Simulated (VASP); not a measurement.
Input of a VASP 6.6.1 run:

File INCAR:

```
PREC = Accurate
ENCUT = 560
EDIFF = 1E-7
ISMEAR = -1
SIGMA = 0.05
LREAL = F
LASPH = T
NELM = 120
ALGO = Normal
ISIF = 3
LWAVE = F
LCHARG = F
GGA = RE
IVDW = 13
IBRION = 2
NSW = 60
EDIFFG = -0.01
GGA_COMPAT = F
NELMIN = 4
```

File KPOINTS:

```
Automatic mesh
0
Gamma
  12 8 6
```

POSCAR

```
BAs
1.0
    2.1275493300      0.0000000000      0.0000000000
    0.0000000000      3.1740629400      0.0000000000
    0.0000000000      0.0000000000      4.9509801800
B As
1 1
Direct
    0.0000000000      0.5000000000      0.0000000000
    0.5000000000      0.5000000000      0.5000000000
```

Potentials or basis: VASP PAW PBE potentials, release 64 (B, As_d).

Run with:

```bash
$ cat potpaw_PBE.64/B/POTCAR potpaw_PBE.64/As_d/POTCAR > POTCAR
$ mpirun -np 1 vasp_std > vasp.out
```

Estimate the space group after relaxing (to 0.1 Å).

P4/mmm (No. 123).

What does it give for the relaxed cell?

a = 3.111 Å, b = 2.539 Å, c = 3.129 Å, α = 90.00°, β = 90.00°, γ = 90.00°.

Estimate the dispersion energy per atom.

-0.799 eV.

What does it give for the relaxed volume?

12.36 Å³/atom.

Final structure:
```xyz
2
Lattice="3.1108 0.0000 0.0000 0.0000 2.5395 0.0000 0.0000 0.0000 3.1286" Properties=species:S:1:pos:R:3 pbc="T T T"
B     0.0000    1.2697    0.0000
As    1.5554    1.2697    1.5643
```

Caveat: the volume moved by over 15 % at a fixed basis, so the end points are rough; the PAW data sets were made with another functional, which shifts forces and pressure a little.

Run time: the revPBE+D4 cell relaxation behind this (2 atoms in its input) needed 14 min (wall time) on one MPI rank of Intel Xeon Platinum 8259CL (Skylake/Cascade Lake). The host was shared with other jobs, which can slow a run.
